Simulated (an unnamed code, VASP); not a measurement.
**BaS in VASP and in the unnamed code**

The input POSCAR:

```
BaS
1.0
    0.0000000000      3.2119099333      3.2119099333
    3.2119099333      0.0000000000      3.2119099333
    3.2119099333      3.2119099333      0.0000000000
Ba S
1 1
Direct
    0.0000000000      0.0000000000      0.0000000000
    0.5000000000      0.5000000000      0.5000000000
```

The input INCAR.step1:

```
SYSTEM = BaS
ALGO = Normal ; EDIFF = 1E-5
ENCUT = 520 ; GGA = PE
ISIF = 2 ; ISMEAR = 0
LASPH = .True. ; LCHARG = .False.
LREAL = .False. ; LWAVE = .True.
NBANDS = 15 ; NELM = 60
PREC = Accurate ; SIGMA = 0.01
```

The input INCAR.step2:

```
SYSTEM = BaS
AEXX = 1.0 ; AGGAC = 0.0
ALDAC = 0.0 ; ALGO = Normal
EDIFF = 1E-6 ; ENCUT = 520
GGA = PE ; ISIF = 2
ISMEAR = 0 ; ISTART = 1
LASPH = .True. ; LCHARG = .False.
LHFCALC = .True. ; LREAL = .False.
LWAVE = .False. ; NBANDS = 15
NELM = 60 ; PREC = Accurate
PRECFOCK = Normal ; SIGMA = 0.01
```

KPOINTS

```
k-points
0
Gamma
  6 6 6
  0 0 0
```

Input for the unnamed code:

```yaml
crystal:
  lattice:
    - [0.0, 3.2119099333, 3.2119099333]
    - [3.2119099333, 0.0, 3.2119099333]
    - [3.2119099333, 3.2119099333, 0.0]
  atoms:
    - { symbol: Ba, position: [0.0, 0.0, 0.0] }
    - { symbol: S, position: [0.5, 0.5, 0.5] }
kpoints:
  mp_grid: { grid: [6, 6, 6] }
  band_path:
    path:
      - [0.0, 0.0, 0.0]
      - [0.5, 0.0, 0.5]
      - [0.625, 0.25, 0.625]
      - [0.375, 0.375, 0.75]
      - [0.5, 0.5, 0.5]
      - [0.5, 0.25, 0.75]
    npoints: 1
hamiltonian:
  xc: hf
scf:
  occupations: { method: fixed }
  n_extra_bands: 4
output:
  forces: true
  stress: true
  eigenvalues: true
```

Alike in both runs: task single point; functional HF; k mesh 6 × 6 × 6; no spin polarisation.

|  | VASP | unnamed code |
| --- | --- | --- |
| version | VASP 6.6.1 | unnamed code |
| potentials or method | VASP PAW PBE potentials, release 64 (Ba_sv, S) | plane waves, PAW |
| plane-wave cutoff (eV) | 520 | 420 |
| occupations | gaussian, width 0.01 eV | fixed |
| valence electrons in the cell | 16 | 16 |

|  | VASP | unnamed code | unnamed code less VASP |
| --- | --- | --- | --- |
| gap on the k mesh at the Fermi level (eV) | 9.07 | 9.12 | +0.052 |
| pressure (GPa) | 4.7 | 4.4 | -0.33 |

VASP's potentials were made for PBE, not for HF. The unnamed code's warnings: stress exchange threshold loose, stress scf threshold loose.

Spin-orbit coupling is off throughout.

How long it took:

|  | VASP | unnamed code |
| --- | --- | --- |
| wall time | not given | 134 s |
| run on | 1 core | 2 threads |
| processor | Intel Xeon Platinum 8375C (Ice Lake) | not recorded |
| launch command | `mpirun -np 1 vasp_std > vasp.out` | `dft run input.yaml --threads 2 --pin off --max-ram 2211MiB --backend cpu --events-out ev --progress --plain --runs-dir out` |

Each run was timed once on a shared host, so it is rough. A time includes anything else that the run computed. The unnamed code was a development build. These times show the scale of the cost.
